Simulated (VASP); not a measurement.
# SrO (Fm-3m) in VASP: relaxation of cell and atoms with PBE

Aim: the relaxation of cell and atoms of SrO with PBE.

Program: VASP 6.6.1. These are calculated values, not measurements. Logs are shortened: lines on timing, memory, paths and dates and some standing lists are left out, and cuts for length are marked.

### Step 1. The cell of the first run

Symmetry: Fm-3m, No. 225, cubic system. Conventional cell: a = 5.195 Å, b = 5.195 Å, c = 5.195 Å, α = 90.00°, β = 90.00°, γ = 90.00°. Sr (site symmetry m-3m) has 6 O at 2.60 Å within 3.4 Å. Within 3.4 Å of O (site symmetry m-3m) lie 6 Sr at 2.60 Å.

### Step 2. Relaxation of cell and atoms, PBE

File INCAR:

```
ALGO     = Normal         # electronic algorithm
EDIFF    = 1E-7           # SCF threshold, eV
EDIFFG   = -0.001         # ionic threshold
ENCUT    = 600            # plane-wave cutoff, eV
GGA      = PE             # functional
GGA_COMPAT= False        
IBRION   = 2              # ionic algorithm
ISIF     = 3              # what is computed and relaxed
ISMEAR   = 0              # smearing method
LASPH    = True           # aspherical terms in the spheres
LCHARG   = False          # write CHGCAR
LREAL    = False          # projectors in reciprocal space
LWAVE    = False          # write WAVECAR
NELM     = 120            # most SCF steps
NELMIN   = 4            
NSW      = 80             # ionic steps
PREC     = Accurate       # precision mode
SIGMA    = 0.01           # smearing width, eV
```

File KPOINTS:

```
k-points
0
Gamma
  8 8 8
```

File POSCAR:

```
SrO
1.0
    0.0000000000      2.5973730518      2.5973730518
    2.5973730518      0.0000000000      2.5973730518
    2.5973730518      2.5973730518      0.0000000000
Sr O
1 1
Direct
    0.5000000000      0.5000000000      0.5000000000
    0.0000000000      0.0000000000      0.0000000000
```

Potentials or basis: VASP PAW PBE potentials, release 64 (Sr_sv, O).

Launch:

```console
$ cat potpaw_PBE.64/Sr_sv/POTCAR potpaw_PBE.64/O/POTCAR > POTCAR
$ mpirun -np 1 vasp_std > vasp.out
```

OUTCAR:

```text
EDIFF = 1E-7
   EDIFFG = -0.001
   ENCUT = 600
   GGA = PE
   IBRION = 2
   ISIF = 3
   ISMEAR = 0
   LASPH = True
   LREAL = False
   NELM = 120
   NELMIN = 4
   NSW = 80
   PREC = Accurate

 ion  position               nearest neighbor table
   1  0.500  0.500  0.500-   2 2.60   2 2.60   2 2.60   2 2.60   2 2.60   2 2.60
   2  0.000  0.000  0.000-   1 2.60   1 2.60   1 2.60   1 2.60   1 2.60   1 2.60

  LATTYP: Found a face centered cubic cell.
 ALAT       =     5.1947461036

  Lattice vectors:

 A1 = (   0.0000000000,   2.5973730518,   2.5973730518)
 A2 = (   2.5973730518,   0.0000000000,   2.5973730518)
 A3 = (   2.5973730518,   2.5973730518,   0.0000000000)

Analysis of symmetry for initial positions (statically):
=====================================================================
 Subroutine PRICEL returns:
 Original cell was already a primitive cell.

 Routine SETGRP: Setting up the symmetry group for a
 face centered cubic supercell.

 Subroutine GETGRP returns: Found 48 space group operations
 (whereof 48 operations were pure point group operations)
 out of a pool of 48 trial point group operations.

The static configuration has the point symmetry O_h .

Analysis of symmetry for dynamics (positions and initial velocities):
=====================================================================
 Subroutine PRICEL returns:
 Original cell was already a primitive cell.

 Routine SETGRP: Setting up the symmetry group for a
 face centered cubic supercell.

 Subroutine GETGRP returns: Found 48 space group operations
 (whereof 48 operations were pure point group operations)
 out of a pool of 48 trial point group operations.

The dynamic configuration has the point symmetry O_h .

 Subroutine INISYM returns: Found 48 space group operations
 (whereof 48 operations are pure point group operations),
 and found     1 'primitive' translations

----------------------------------------------------------------------------------------

                                     Primitive cell

  volume of cell :      35.0456

  direct lattice vectors                    reciprocal lattice vectors
     0.000000000  2.597373052  2.597373052    -0.192502190  0.192502190  0.192502190
     2.597373052  0.000000000  2.597373052     0.192502190 -0.192502190  0.192502190
     2.597373052  2.597373052  0.000000000     0.192502190  0.192502190 -0.192502190

  length of vectors
     3.673240196  3.673240196  3.673240196     0.333423573  0.333423573  0.333423573
[... 103 lines left out ...]
  Fermi-wavevector in a.u.,A,eV,Ry     =   1.260580  2.382151 21.620509  1.589063
  Thomas-Fermi vector in A             =   2.394083
   LORBIT       =      0    0 simple, 1 ext, 2 COOP (PROOUT), +10 PAW based schemes
   GGA     = PE    functional components
   LHFCALC =     F    Hartree Fock is set to
   AEXX    =    0.0000 exact exchange contribution
   IVDW    =     0    specifies the selected vdW correction
   LEPSILON=     F    determine dielectric tensor
   LRPA    =     F    only Hartree local field effects (RPA)
 conjugate gradient relaxation of ions
 non-spin polarized calculation
 Gauss-broadening in eV      SIGMA  =   0.01
  energy-cutoff  :      600.00
  volume of cell :       35.05
 maximum number of plane-waves:      1211
 NGX is ok and might be reduce to    30

--------------------------------------- Ionic step        1  -------------------------------------------

 number of electron      16.0000000 magnetization

 Free energy of the ion-electron system (eV)
  ---------------------------------------------------
  ext. energy  EPLUGINS =         0.00000000
  ---------------------------------------------------
  free energy    TOTEN  =       -12.05627615 eV

  energy without entropy =      -12.05627615  energy(sigma->0) =      -12.05627615

------------------------ aborting loop because EDIFF is reached ----------------------------------------

  FORCE on cell =-STRESS in cart. coord.  units (eV):
  Direction    XX          YY          ZZ          XY          YZ          ZX
  --------------------------------------------------------------------------------------
  -------------------------------------------------------------------------------------
  Total        0.0941547      0.0941547      0.0941547      0.0000000      0.0000000     -0.0000000
  in kB        4.3044683      4.3044683      4.3044683      0.0000000      0.0000000     -0.0000000
  external PRESSURE =       4.3044683 kB  Pullay stress =       0.0000000 kB
[... 59 lines left out ...]
--------------------------------------- Ionic step        3  -------------------------------------------

 number of electron      16.0000001 magnetization

 Free energy of the ion-electron system (eV)
  ---------------------------------------------------
  ext. energy  EPLUGINS =         0.00000000
  ---------------------------------------------------
  free energy    TOTEN  =       -12.05651383 eV

  energy without entropy =      -12.05651383  energy(sigma->0) =      -12.05651383

 E-fermi :   1.6529     XC(G=0):  -9.8587

 val. band max:        1.4971952234   @ k =   0.0000   0.0000   0.0000
 cond. band min:       4.7808335804   @ k =   0.5000   0.5000   0.0000
 fundamental gap:      3.2836383570
 Fermi energy:         1.6528582661

 k-point     1 :       0.0000    0.0000    0.0000
  band No.  band energies     occupation
      1     -31.0188      2.00000
      2     -13.5478      2.00000
      3     -12.6915      2.00000
      4     -12.6915      2.00000
      5     -12.6915      2.00000
      6       1.4972      2.00000
      7       1.4972      2.00000
      8       1.4972      2.00000
      9       5.2312      0.00000
     10       7.6285      0.00000
     11       7.6285      0.00000
     12       7.6285      0.00000
[... 331 lines left out ...]
 k-point    24 :      -0.3750    0.2500    0.1250
  band No.  band energies     occupation
      1     -30.8832      2.00000
      2     -14.7148      2.00000
      3     -13.0366      2.00000
      4     -12.8942      2.00000
      5     -11.8448      2.00000
      6      -0.0349      2.00000
      7       0.6668      2.00000
      8       0.7282      2.00000
      9       7.7346      0.00000
     10       8.0877      0.00000
     11      10.5085      0.00000
     12      10.7657      0.00000

 [... further k-points ...]

------------------------ aborting loop because EDIFF is reached ----------------------------------------

  FORCE on cell =-STRESS in cart. coord.  units (eV):
  Direction    XX          YY          ZZ          XY          YZ          ZX
  --------------------------------------------------------------------------------------
  -------------------------------------------------------------------------------------
  Total        0.0005060      0.0005060      0.0005060      0.0000000      0.0000000     -0.0000000
  in kB        0.0230162      0.0230162      0.0230162      0.0000000      0.0000000     -0.0000000
  external PRESSURE =       0.0230162 kB  Pullay stress =       0.0000000 kB
[... 17 lines left out ...]
  FREE ENERGIE OF THE ION-ELECTRON SYSTEM (eV)
  ---------------------------------------------------
  free  energy   TOTEN  =       -12.0565138250 eV

  energy  without entropy=      -12.0565138250  energy(sigma->0) =      -12.05651383

 reached required accuracy - stopping structural energy minimisation
```

OSZICAR:

```text
N       E                     dE             d eps       ncg     rms          rms(c)
DAV:   1     0.714673048295E+02    0.71467E+02   -0.87193E+03   696   0.140E+03
[... 28 lines left out ...]
DAV:   2    -0.120565769250E+02    0.27266E-03   -0.12754E-03   760   0.303E-01    0.510E-02
DAV:   3    -0.120565162223E+02    0.60703E-04   -0.13314E-04   864   0.126E-01    0.441E-02
DAV:   4    -0.120565062547E+02    0.99675E-05   -0.84916E-05  1052   0.687E-02    0.368E-02
DAV:   5    -0.120565115099E+02   -0.52552E-05   -0.30988E-06   828   0.190E-02    0.100E-02
DAV:   6    -0.120565134282E+02   -0.19183E-05   -0.56955E-06  1120   0.163E-02    0.354E-03
DAV:   7    -0.120565138046E+02   -0.37639E-06   -0.67927E-08   560   0.290E-03    0.909E-04
DAV:   8    -0.120565138250E+02   -0.20452E-07   -0.16978E-08   372   0.135E-03
   3 F= -.12056514E+02 E0= -.12056514E+02  d E =-.237670E-03
```

It took 73 s on 1 thread of Intel Xeon (Emerald Rapids), shared host; peak memory 0.18 GiB.

What came out:

* Free energy: -12.0565 eV
* Relaxed volume: 17.61 Å³/atom
* Relaxed cell: a = 3.679 Å, b = 3.679 Å, c = 3.679 Å, α = 60.00°, β = 60.00°, γ = 60.00°
* Space group after relaxing (to 0.1 Å): Fm-3m (No. 225)
* Energy gained by relaxing: 0.1 meV/atom
* Ionic steps: 3
* Pressure after relaxing: 0.0 GPa
* Band gap on the k mesh: 3.28 eV (least direct gap 3.39 eV)

The path:
| step | energy change (eV) | largest force (eV/Å) | pressure (GPa) | volume (Å³) |
| --- | --- | --- | --- | --- |
| 1 | 0.0000 | 0.0000 | 0.43 | 35.05 |
| 2 | -0.0002 | 0.0000 | -0.15 | 35.28 |
| 3 | -0.0002 | 0.0000 | 0.00 | 35.22 |

Final structure:
```
Sr O
1.0
     0.00000    2.60176    2.60176
     2.60176    0.00000    2.60176
     2.60176    2.60176    0.00000
Sr O
1 1
Direct
  0.50000 0.50000 0.50000
  0.00000 0.00000 0.00000
```

Levels at points of the mesh, in eV from the valence-band top:
```csv
k point,band 5,band 6,band 7,band 8,band 9,band 10,band 11,band 12
"(0.00, 0.00, 0.00)",-14.19,0.00,0.00,0.00,3.73,6.13,6.13,6.13
"(0.50, 0.00, 0.00)",-13.01,-2.10,-1.07,-1.07,6.40,8.17,8.64,8.64
"(0.50, 0.50, 0.00)",-14.51,-0.49,-0.11,-0.11,3.28,7.54,9.94,10.07
```

A k mesh can miss the band edges. PBE usually gives volumes a little too large and moduli too small.
